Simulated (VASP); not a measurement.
# Ca2HfI: relaxation of cell and atoms with PBE

Ca2HfI:

```
CELL_PARAMETERS angstrom
5.05420 0.00000 0.00000
-2.52710 4.37707 0.00000
0.00000 0.00000 5.01685
ATOMIC_POSITIONS crystal
Ca 0.33333 0.66667 0.50000
Ca 0.66667 0.33333 0.50000
Hf 0.00000 0.00000 0.50000
I 0.00000 0.00000 0.00000
```

The cell was generated, and may not be a known phase.

```
Program                : VASP 6.6.1
Task                   : relaxation of cell and atoms
Functional             : PBE
Potentials or basis    : VASP PAW PBE potentials, release 64 (Ca_sv, Hf_pv, I)
Cutoff                 : 500 eV
k mesh                 : 6 × 6 × 4
Occupations            : gaussian, width 0.1 eV
Spin                   : no spin polarisation
Dipole correction      : no
Further INCAR settings : ALGO = Normal; EDIFF = 1e-07; IBRION = 2; EDIFFG = -0.04; NSW = 90; ISIF = 3
```

```yaml
Relaxed_volume: 44.49 Å³/atom
Relaxed_cell: a = 6.045 Å, b = 6.045 Å, c = 5.624 Å, α = 90.00°, β = 90.00°, γ = 120.00°
Space_group_after_relaxing_to_0.1_Å: P6/mmm (No. 191)
Energy_gained_by_relaxing: 715.4 meV/atom
Ionic_steps: 7
Pressure_after_relaxing: -0.1 GPa
Band_gap_on_the_k_mesh: zero (an odd number of electrons rules out a gap without spin polarisation)
```

The path:
```tsv
step	energy change (eV)	largest force (eV/Å)	pressure (GPa)	volume (Å³)
1	0.0000	0.0000	19.99	110.99
2	-2.6180	0.0000	0.08	176.27
3	-2.6186	0.0000	0.61	171.07
4	-2.6203	0.0000	0.41	172.89
5	-2.8355	0.0000	-0.33	179.55
6	-2.8539	0.0000	-0.49	181.90
7	-2.8616	0.0000	-0.05	177.94
```

Final structure:
```
Ca Hf I
1.0
     6.04457    0.00000    0.00000
    -3.02228    5.23475    0.00000
     0.00000    0.00000    5.62365
Ca Hf I
2 1 1
Direct
  0.33333 0.66667 0.50000
  0.66667 0.33333 0.50000
  0.00000 0.00000 0.50000
  0.00000 0.00000 0.00000
```

Levels at points of the mesh, in eV from the Fermi level:
| k point | band 16 | band 17 | band 18 | band 19 | band 20 | band 21 |
| --- | --- | --- | --- | --- | --- | --- |
| (0.00, 0.00, 0.00) | -3.60 | -0.13 | -0.13 | -0.02 | -0.02 | 0.41 |
| (0.50, 0.00, 0.00) | -2.27 | -1.03 | -0.85 | -0.34 | -0.32 | 0.25 |
| (0.00, 0.00, 0.50) | -2.89 | 0.01 | 0.06 | 0.06 | 0.37 | 0.37 |
| (0.50, 0.00, 0.50) | -1.68 | -1.59 | -0.82 | 0.31 | 0.61 | 0.69 |

Run time: 4 min on 1 thread of Intel Xeon 8481C (shared host), peak memory 0.28 GiB.

Caveat: the volume moved by over 15 % at a fixed basis, so the end points are rough; spin-orbit coupling is left out, which moves the levels of the heavy elements.
